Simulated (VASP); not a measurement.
Set up this calculation in VASP 6.6.1, as the native input.

* Task: relaxation of cell and atoms
* Functional: PBEsol
* Dispersion: D4
* Potentials or basis: VASP PAW PBE potentials, release 64 (P)
* Cutoff: 500 eV
* k mesh: 24 × 24 × 24
* Occupations: gaussian, width 0.1 eV
* Spin: no spin polarisation
* Target pressure: 200 GPa
* Dipole correction: no
* Further INCAR settings: ALGO = Normal; EDIFF = 1e-07; IBRION = 2; EDIFFG = -0.002; NSW = 100; ISIF = 3

The structure of P lies in POSCAR:

```
P
1.0
   -1.2408014864      1.2408014864      1.2408014864
    1.2408014864     -1.2408014864      1.2408014864
    1.2408014864      1.2408014864     -1.2408014864
P
1
Direct
    0.0000000000      0.0000000000      0.0000000000
```

This isn't the form of P at room conditions, which is orthorhombic.

One way to write it, as run:

INCAR

```
SYSTEM = P
PREC = Accurate ; ENCUT = 500
EDIFF = 1E-7 ; ISMEAR = 0
SIGMA = 0.1 ; LREAL = .False.
LASPH = .True. ; NELM = 120
ALGO = Normal ; ISIF = 3
LWAVE = .False. ; LCHARG = .False.
GGA = PS ; IVDW = 13
IBRION = 2 ; NSW = 100
EDIFFG = -0.002 ; PSTRESS = 2000.0
GGA_COMPAT = .False. ; NELMIN = 4
```

KPOINTS

```
Automatic mesh
0
Gamma
  24 24 24
  0 0 0
```

Potentials or basis: VASP PAW PBE potentials, release 64 (P).

Run with:

```console
$ cat potpaw_PBE.64/P/POTCAR > POTCAR
$ mpirun -np 1 vasp_std > vasp.out
```

Results of the run:

```yaml
Relaxed_volume: 7.63 Å³/atom
Relaxed_cell: a = 2.148 Å, b = 2.148 Å, c = 2.148 Å, α = 109.47°, β = 109.47°, γ = 109.47°
Space_group_after_relaxing_to_0.1_Å: Im-3m (No. 229)
Energy_change_on_relaxing_the_run_minimises_the_enthalpy: +15.4 meV/atom
Ionic_steps: 3
Pressure_after_relaxing: 200.0 GPa
Band_gap_on_the_k_mesh: zero (an odd number of electrons rules out a gap without spin polarisation)
Dispersion_energy_per_atom: -0.501 eV
```

Caveat: the cell is relaxed towards a set pressure, so the run minimises the enthalpy, not the energy; the PAW data sets were made with another functional, which shifts forces and pressure a little; an odd number of electrons without spin polarisation forces a metal; a magnetic or distorted state may lie lower.

It took 20 s on 1 thread of Intel(R) Xeon(R) Processor (Emerald Rapids), with other jobs on the host, peak memory 0.12 GiB.
